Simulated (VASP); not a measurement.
Wanted: the native input for a VASP 6.6.1 run.

- Task: single point
- Functional: LDA
- Potentials or basis: VASP PAW LDA potentials, release 64 (Si, O)
- Cutoff: 520 eV
- k mesh: 12 × 12 × 6
- Occupations: gaussian, width 0.02 eV
- Spin: no spin polarisation
- Dipole correction: no
- k mesh for the DOS: 18 × 18 × 9
- Occupations for the DOS: tetrahedron
- Further INCAR settings: ALGO = Normal; EDIFF = 1e-06

SiO2:

```
Si O
1.0
     2.68646    0.00000    0.00000
    -1.34323    2.32654    0.00000
     0.00000    0.00000    4.60318
Si O
1 2
Direct
  0.00000 0.00000 0.00000
  0.66667 0.33333 0.80109
  0.33333 0.66667 0.19891
```

These files were run (other wordings do the same):

POSCAR

```
SiO2
1.0
    2.6864556753      0.0000000000      0.0000000000
   -1.3432278377      2.3265388609      0.0000000000
    0.0000000000      0.0000000000      4.6031815546
Si O
1 2
Direct
    0.0000000000      0.0000000000      0.0000000000
    0.6666666667      0.3333333333      0.8010855030
    0.3333333333      0.6666666667      0.1989144970
```

INCAR.step1

```
SYSTEM = SiO2
PREC     = Accurate       ! precision mode
ENCUT    = 520            ! plane-wave cutoff, eV
EDIFF    = 1E-6           ! SCF threshold, eV
ISMEAR   = 0              ! smearing method
SIGMA    = 0.02           ! smearing width, eV
LREAL    = .False.        ! projectors in reciprocal space
LASPH    = .True.         ! aspherical terms in the spheres
NELM     = 60             ! most SCF steps
ALGO     = Normal         ! electronic algorithm
ISIF     = 2              ! what is computed and relaxed
LWAVE    = .False.        ! write WAVECAR
LCHARG   = .True.         ! write CHGCAR
GGA      = CA             ! functional
NBANDS   = 15             ! bands
```

KPOINTS.step1

```
Automatic mesh
0
Gamma
  12 12 6
  0 0 0
```

INCAR.step2

```
SYSTEM = SiO2
PREC     = Accurate       ! precision mode
ENCUT    = 520            ! plane-wave cutoff, eV
EDIFF    = 1E-6           ! SCF threshold, eV
ISMEAR   = -5             ! smearing method
SIGMA    = 0.02           ! smearing width, eV
LREAL    = .False.        ! projectors in reciprocal space
LASPH    = .True.         ! aspherical terms in the spheres
NELM     = 60             ! most SCF steps
ALGO     = Normal         ! electronic algorithm
ISIF     = 2              ! what is computed and relaxed
LWAVE    = .False.        ! write WAVECAR
LCHARG   = .False.        ! write CHGCAR
GGA      = CA             ! functional
LORBIT   = 11             ! projections on sites
NEDOS    = 2001           ! points of the DOS
ICHARG   = 11             ! starting density
```

KPOINTS.step2

```
Automatic mesh
0
Gamma
  18 18 9
  0 0 0
```

Potentials or basis: VASP PAW LDA potentials, release 64 (Si, O).

Run with:

```sh
$ cat potpaw_LDA.64/Si/POTCAR potpaw_LDA.64/O/POTCAR > POTCAR
$ cp INCAR.step1 INCAR
$ cp KPOINTS.step1 KPOINTS
$ mpirun -np 1 vasp_std > vasp.out
$ cp INCAR.step2 INCAR
$ cp KPOINTS.step2 KPOINTS
$ mpirun -np 1 vasp_std > vasp.out
```

Results of the run:

```
Valence electrons inside the program's atomic spheres : Si 1.49; O 5.14
```

Wall time 30 s on 1 thread of Intel(R) Xeon(R) 6975P-C (Granite Rapids) (shared host), peak memory 0.2 GiB.
